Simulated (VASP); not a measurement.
# Si16N (a cell with a defect) in VASP: single point with PBEsol

Aim: the single point of Si16N (a cell with a defect) with PBEsol.

All numbers are computed with VASP 6.6.1; they aren't measurements. Logs are shortened: lines on timing, memory, paths and dates and some standing lists are left out, and cuts for length are marked.

## (1) The cell of the first run

The cell holds a defect, 17 atoms: a = 7.679 Å, b = 7.679 Å, c = 7.679 Å, α = 60.00°, β = 60.00°, γ = 60.00°.

## (2) Single point, PBEsol, collinear spin, zero start

INCAR

```
SYSTEM = Si16N
  PREC = Accurate
  ENCUT = 520
  EDIFF = 1E-6
  ISMEAR = 0
  SIGMA = 0.05
  LREAL = Auto
  LASPH = .TRUE.
  NELM = 150
  ALGO = Normal
  ISIF = 2
  LWAVE = .FALSE.
  LCHARG = .FALSE.
  ISPIN = 2
  MAGMOM = 0 0 0 0 0 0 0 0 0 0 0 0 0 0 0 0 0
  LORBIT = 11
  GGA = PS
  NBANDS = 52
```

KPOINTS

```
Automatic mesh
0
G
  2 2 2
  0 0 0
```

POSCAR

```
Si16N
1.0
    0.0000000000      5.4300000000      5.4300000000
    5.4300000000      0.0000000000      5.4300000000
    5.4300000000      5.4300000000      0.0000000000
Si N
16 1
Direct
    0.0139110497     -0.0064747698     -0.0060692449
    0.1630869245      0.1043193370      0.1047532228
   -0.0279748619      0.0551682320      0.4721639963
    0.1209030387      0.1323076427      0.6210573665
   -0.0282087477      0.4717299263      0.0556976980
    0.1207662983      0.6207136280      0.1325349908
    0.0075311234      0.5074895028      0.5076589319
    0.1339418048      0.6338441989      0.6341745856
    0.5173795580      0.0173408840      0.0174440147
    0.6424092081      0.1423685083      0.1423165746
    0.4937302026     -0.0063261510      0.5138149171
    0.6044804788      0.1044084715      0.6631162063
    0.4935852670      0.5138756906     -0.0060690608
    0.6043907919      0.6630386740      0.1047616943
    0.5552372007      0.4719607735      0.4721675875
    0.6323623389      0.6208509208      0.6210546041
    0.8251060773      0.3250408840      0.3256230203
```

Potentials or basis: VASP PAW PBE potentials, release 64 (Si, N).

Started as:

```
$ cat potpaw_PBE.64/Si/POTCAR potpaw_PBE.64/N/POTCAR > POTCAR
$ mpirun -np 1 vasp_std > vasp.out
```

OUTCAR:

```text
SYSTEM = Si16N
   PREC = Accurate
   ENCUT = 520
   EDIFF = 1E-6
   ISMEAR = 0
   LREAL = Auto
   LASPH = .TRUE.
   NELM = 150
   ISIF = 2
   ISPIN = 2
   LORBIT = 11
   GGA = PS

 ion  position               nearest neighbor table
   1  0.014  0.994  0.994-   2 2.33   6 2.34   4 2.34  10 2.35
   2  0.163  0.104  0.105-   9 2.26   1 2.33   3 2.37   5 2.37
   3  0.972  0.055  0.472-  17 1.85   2 2.37  12 2.37   4 2.37   8 2.66
   4  0.121  0.132  0.621-  11 2.34   1 2.34   7 2.36   3 2.37
   5  0.972  0.472  0.056-  17 1.85  14 2.37   2 2.37   6 2.37   8 2.66
   6  0.121  0.621  0.133-   1 2.34  13 2.34   7 2.36   5 2.37
   7  0.008  0.507  0.508-   6 2.36  16 2.36   4 2.36   8 2.38
   8  0.134  0.634  0.634-   7 2.38  15 2.66   3 2.66   5 2.66
   9  0.517  0.017  0.017-   2 2.26  14 2.26  12 2.26  10 2.35
  10  0.642  0.142  0.142-   9 2.35   1 2.35  13 2.35  11 2.35
  11  0.494  0.994  0.514-  12 2.33  16 2.34   4 2.34  10 2.35
  12  0.604  0.104  0.663-   9 2.26  11 2.33   3 2.37  15 2.37
  13  0.494  0.514  0.994-  14 2.33   6 2.34  16 2.34  10 2.35
  14  0.604  0.663  0.105-   9 2.26  13 2.33  15 2.37   5 2.37
  15  0.555  0.472  0.472-  17 1.85  14 2.37  12 2.37  16 2.37   8 2.66
  16  0.632  0.621  0.621-  11 2.34  13 2.34   7 2.36  15 2.37
  17  0.825  0.325  0.326-   5 1.85  15 1.85   3 1.85

  LATTYP: Found a face centered cubic cell.
 ALAT       =    10.8600000000

  Lattice vectors:

 A1 = (   0.0000000000,   5.4300000000,   5.4300000000)
 A2 = (   5.4300000000,   0.0000000000,   5.4300000000)
 A3 = (   5.4300000000,   5.4300000000,   0.0000000000)

Analysis of symmetry for initial positions (statically):
=====================================================================
 Subroutine PRICEL returns:
 Original cell was already a primitive cell.

 Routine SETGRP: Setting up the symmetry group for a
 face centered cubic supercell.

 Subroutine GETGRP returns: Found  1 space group operations
 (whereof  1 operations were pure point group operations)
 out of a pool of 48 trial point group operations.

The static configuration has the point symmetry C_1 .

Analysis of symmetry for dynamics (positions and initial velocities):
=====================================================================
 Subroutine PRICEL returns:
 Original cell was already a primitive cell.

 Routine SETGRP: Setting up the symmetry group for a
 face centered cubic supercell.

 Subroutine GETGRP returns: Found  1 space group operations
 (whereof  1 operations were pure point group operations)
 out of a pool of 48 trial point group operations.

The dynamic configuration has the point symmetry C_1 .

Analysis of structural, dynamic, and magnetic symmetry:
=====================================================================
 Subroutine PRICEL returns:
 Original cell was already a primitive cell.

 Routine SETGRP: Setting up the symmetry group for a
 face centered cubic supercell.

 Subroutine GETGRP returns: Found  1 space group operations
 (whereof  1 operations were pure point group operations)
 out of a pool of 48 trial point group operations.

The overall configuration has the point symmetry C_1 .

 Subroutine INISYM returns: Found  1 space group operations
 (whereof  1 operations are pure point group operations),
 and found     1 'primitive' translations

----------------------------------------------------------------------------------------

                                     Primitive cell

  volume of cell :     320.2060

  direct lattice vectors                    reciprocal lattice vectors
     0.000000000  5.430000000  5.430000000    -0.092081031  0.092081031  0.092081031
     5.430000000  0.000000000  5.430000000     0.092081031 -0.092081031  0.092081031
     5.430000000  5.430000000  0.000000000     0.092081031  0.092081031 -0.092081031

  length of vectors
     7.679179644  7.679179644  7.679179644     0.159489025  0.159489025  0.159489025

  position of ions in fractional coordinates (direct lattice)
     0.013911050  0.993525230  0.993930755
     0.163086924  0.104319337  0.104753223
     0.972025138  0.055168232  0.472163996
     0.120903039  0.132307643  0.621057366
     0.971791252  0.471729926  0.055697698
     0.120766298  0.620713628  0.132534991
[... 9 lines left out ...]
     0.632362339  0.620850921  0.621054604
     0.825106077  0.325040884  0.325623020

  ion indices of the primitive-cell ions
   primitive index   ion index
                 1           1
                 2           2
                 3           3
                 4           4
                 5           5
                 6           6
[... 9 lines left out ...]
                16          16
                17          17

----------------------------------------------------------------------------------------

 KPOINTS: Automatic mesh

Automatic generation of k-mesh.
 Grid dimensions read from file:
 generate k-points for:    2    2    2

 Generating k-lattice:

  Cartesian coordinates                     Fractional coordinates (reciprocal lattice)
    -0.046040516  0.046040516  0.046040516     0.500000000  0.000000000  0.000000000
     0.046040516 -0.046040516  0.046040516     0.000000000  0.500000000  0.000000000
     0.046040516  0.046040516 -0.046040516     0.000000000  0.000000000  0.500000000

  Length of vectors
     0.079744512  0.079744512  0.079744512

  Shift w.r.t. Gamma in fractional coordinates (k-lattice)
     0.000000000  0.000000000  0.000000000

 Subroutine IBZKPT returns following result:
 ===========================================

 Found      8 irreducible k-points:

 Following reciprocal coordinates:
            Coordinates               Weight
  0.000000  0.000000  0.000000      1.000000
  0.500000  0.000000  0.000000      1.000000
  0.000000  0.500000  0.000000      1.000000
  0.000000  0.000000  0.500000      1.000000
  0.500000  0.500000  0.500000      1.000000
  0.500000  0.500000  0.000000      1.000000
  0.000000  0.500000  0.500000      1.000000
  0.500000  0.000000  0.500000      1.000000
   k-points           NKPTS =      8   k-points in BZ     NKDIM =      8   number of bands    NBANDS=     52
   number of dos      NEDOS =    301   number of ions     NIONS =     17
   total plane-waves  NPLWV = 216000
   dimension x,y,z NGX =    60 NGY =   60 NGZ =   60
   dimension x,y,z NGXF=   120 NGYF=  120 NGZF=  120
   ions per type =              16   1
   NGX,Y,Z   is equivalent  to a cutoff of  12.99, 12.99, 12.99 a.u.
   NGXF,Y,Z  is equivalent  to a cutoff of  25.98, 25.98, 25.98 a.u.
 SYSTEM =  Si16N
   PREC   = accura    normal or accurate (medium, high low for compatibility)
   ISTART =      0    job   : 0-new  1-cont  2-samecut
   ICHARG =      2    charge: 1-file 2-atom 10-const
   ISPIN  =      2    spin polarized calculation?
   LNONCOLLINEAR =      F non collinear calculations
   LSORBIT =      F    spin-orbit coupling
   LASPH  =      T    aspherical Exc in radial PAW
   ENCUT  =  520.0 eV  38.22 Ry    6.18 a.u.  14.28 14.28 14.28*2*pi/ulx,y,z
   NELM   =    150;   NELMIN=  2; NELMDL= -5     # of ELM steps
   EDIFF  = 0.1E-05   stopping-criterion for ELM
   LREAL  =      T    real-space projection
   EDIFFG = 0.1E-04   stopping-criterion for IOM
   NSW    =      0    number of steps for IOM
   IBRION =     -1    ionic relax: 0-MD 1-quasi-New 2-CG
   NFREE  =      0    steps in history (QN), initial steepest desc. (CG)
   ISIF   =      2    stress and relaxation
   ISYM   =      2    0-nonsym 1-usesym 2-fastsym
   POTIM  = 0.5000    time-step for ionic-motion
   TEBEG  =    0.0;   TEEND  =   0.0 temperature during run
   PSTRESS=    0.0 pullay stress
   NELECT =      69.0000    total number of electrons
   NUPDOWN=      -1.0000    fix difference up-down
   EMIN   =  10.00;   EMAX   =-10.00  energy-range for DOS
   EFERMI =   0.00;   METHOD = LEGACY
   ISMEAR =     0;   SIGMA  =   0.05  broadening in eV -4-tet -1-fermi 0-gaus
   EFERMI_NEDOS =   21; number of points for ismear=-14 and -15
   IALGO  =     38    algorithm
   IMIX   =      4    mixing-type and parameters
     AMIX     =   0.40;   BMIX     =  1.00
     AMIX_MAG =   1.60;   BMIX_MAG =  1.00
  volume/ion in A,a.u.               =      18.84       127.11
  Fermi-wavevector in a.u.,A,eV,Ry     =   0.981480  1.854728 13.106528  0.963303
  Thomas-Fermi vector in A             =   2.112490
   LORBIT       =     11    0 simple, 1 ext, 2 COOP (PROOUT), +10 PAW based schemes
   GGA     = PS    functional components
   LHFCALC =     F    Hartree Fock is set to
   AEXX    =    0.0000 exact exchange contribution
   IVDW    =     0    specifies the selected vdW correction
   LEPSILON=     F    determine dielectric tensor
   LRPA    =     F    only Hartree local field effects (RPA)
 spin polarized calculation
 Gauss-broadening in eV      SIGMA  =   0.05
  energy-cutoff  :      520.00
  volume of cell :      320.21
 maximum number of plane-waves:      8646
 NGX is ok and might be reduce to    60

 number of electron      68.9999999 magnetization       0.0014148

 number of electron      68.9999999 magnetization      -0.0000234

 Free energy of the ion-electron system (eV)
  ---------------------------------------------------
  ext. energy  EPLUGINS =         0.00000000
  ---------------------------------------------------
  free energy    TOTEN  =       -96.97346248 eV

  energy without entropy =      -96.96381344  energy(sigma->0) =      -96.96863796

 E-fermi :   5.7509     XC(G=0):  -9.7105

 val. band max:        5.7364977588   @ k =   0.0000   0.0000   0.5000
 cond. band min:       6.1956779873   @ k =   0.0000   0.0000   0.0000
 fundamental gap:      0.4591802285
 Fermi energy:         5.7508679915

 spin component 1

 k-point     1 :       0.0000    0.0000    0.0000
  band No.  band energies     occupation
      1     -10.0584      1.00000
      2      -5.6507      1.00000
      3      -4.1613      1.00000
      4      -4.1608      1.00000
      5      -3.8489      1.00000
      6      -3.1029      1.00000
[... 38 lines left out ...]
     45       7.7251      0.00000
     46       8.4771      0.00000
[... 301 lines left out ...]
      5      -4.2325      1.00000
      6      -3.7829      1.00000
[... 38 lines left out ...]
     45       9.9484      0.00000
     46      10.1936      0.00000
 Fermi energy:         5.7508679915

 spin component 2

 k-point     1 :       0.0000    0.0000    0.0000
  band No.  band energies     occupation
      1     -10.0584      1.00000
      2      -5.6507      1.00000
      3      -4.1613      1.00000
      4      -4.1608      1.00000
      5      -3.8489      1.00000
      6      -3.1029      1.00000
[... 38 lines left out ...]
     45       7.7251      0.00000
     46       8.4771      0.00000
[... 301 lines left out ...]
      5      -4.2325      1.00000
      6      -3.7829      1.00000
[... 38 lines left out ...]
     45       9.9484      0.00000
     46      10.1936      0.00000
 [bands above 46 left out]

------------------------ aborting loop because EDIFF is reached ----------------------------------------

  FORCE on cell =-STRESS in cart. coord.  units (eV):
  Direction    XX          YY          ZZ          XY          YZ          ZX
  --------------------------------------------------------------------------------------
  -------------------------------------------------------------------------------------
  Total        2.8326619      2.8330117      2.8302435     -0.3505936     -0.3632954     -0.3637018
  in kB       14.1734584     14.1752089     14.1613577     -1.7542242     -1.8177785     -1.8198120
  external PRESSURE =      14.1700083 kB  Pullay stress =       0.0000000 kB

 VOLUME and BASIS-vectors are now :
 -----------------------------------------------------------------------------
  energy-cutoff  :      520.00
  volume of cell :      320.21
      direct lattice vectors                 reciprocal lattice vectors
     0.000000000  5.430000000  5.430000000    -0.092081031  0.092081031  0.092081031
     5.430000000  0.000000000  5.430000000     0.092081031 -0.092081031  0.092081031
     5.430000000  5.430000000  0.000000000     0.092081031  0.092081031 -0.092081031

 POSITION                                       TOTAL-FORCE (eV/Angst)
 -----------------------------------------------------------------------------------
     10.79189      5.47258      5.47038        -0.001738     -0.006364     -0.000767
      1.13526      1.45437      1.45202        -0.015547      0.013564      0.014894
      2.86341      7.84195      5.57766        -0.011394      0.042581     -0.017488
      4.09077      4.02885      1.37493        -0.004072     -0.018146     -0.006570
      2.86393      5.57927      7.83832        -0.018896     -0.018830      0.046802
      4.09014      1.37543      4.02624        -0.002749     -0.002127     -0.016937
[... 9 lines left out ...]
      6.74355      6.80605      6.80495        -0.017402     -0.004050     -0.006897
      3.53311      6.24846      6.24530         0.001407      0.001634      0.006251
 -----------------------------------------------------------------------------------
    total drift:                                0.007876      0.006885      0.009637

  FREE ENERGIE OF THE ION-ELECTRON SYSTEM (eV)
  ---------------------------------------------------
  free  energy   TOTEN  =       -96.9734624788 eV

  energy  without entropy=      -96.9638134360  energy(sigma->0) =      -96.96863796

 total charge

# of ion       s       p       d       tot
------------------------------------------
    1        0.742   0.951   0.000   1.694
    2        0.778   0.916   0.000   1.695
    3        0.737   0.909   0.000   1.646
    4        0.751   0.940   0.000   1.690
    5        0.737   0.909   0.000   1.646
    6        0.751   0.940   0.000   1.690
[... 9 lines left out ...]
   16        0.751   0.940   0.000   1.690
   17        1.285   2.446   0.000   3.732
--------------------------------------------------
tot         13.401  17.213   0.000  30.614

 magnetization (x)

# of ion       s       p       d       tot
------------------------------------------
    1       -0.000  -0.000   0.000  -0.000
    2       -0.000  -0.000   0.000  -0.000
    3        0.000  -0.000   0.000  -0.000
    4       -0.000  -0.000   0.000  -0.000
    5       -0.000  -0.000   0.000  -0.000
    6       -0.000  -0.000   0.000  -0.000
[... 9 lines left out ...]
   16       -0.000  -0.000   0.000  -0.000
   17       -0.000  -0.000   0.000  -0.000
--------------------------------------------------
tot         -0.000  -0.000   0.000  -0.000
```

Run time: 3.7 min. Hardware: 1 thread of Intel Xeon 6975P-C (Granite Rapids), shared host; peak memory 0.71 GiB.

Results:

- Free energy: -96.9735 eV
- Pressure: 1.4 GPa
- Largest force: 0.054 eV/Å
- Net moment: 0.00 μB per cell
- Valence electrons inside the program's atomic spheres: Si 1.69, 1.70, 1.65, 1.58, 1.76 (each value once); N 3.73

Forces on the atoms (eV/Å):
```
Si  -0.002 -0.006 -0.001
Si  -0.016  0.014  0.015
Si  -0.011  0.043 -0.017
Si  -0.004 -0.018 -0.007
Si  -0.019 -0.019  0.047
Si  -0.003 -0.002 -0.017
Si  -0.001  0.000 -0.004
Si   0.017  0.017  0.014
Si   0.000  0.000  0.003
Si  -0.010 -0.010 -0.014
Si  -0.003 -0.003  0.000
Si   0.018  0.018 -0.014
Si  -0.006 -0.002 -0.001
Si   0.013 -0.016  0.015
Si   0.043 -0.012 -0.018
Si  -0.017 -0.004 -0.007
N    0.001  0.002  0.006
```

Caveat: the k points lie up to 0.50 Å⁻¹ apart; no moment was typed at the start, so none could form; the PAW data sets were made with another functional, which shifts forces and pressure a little.
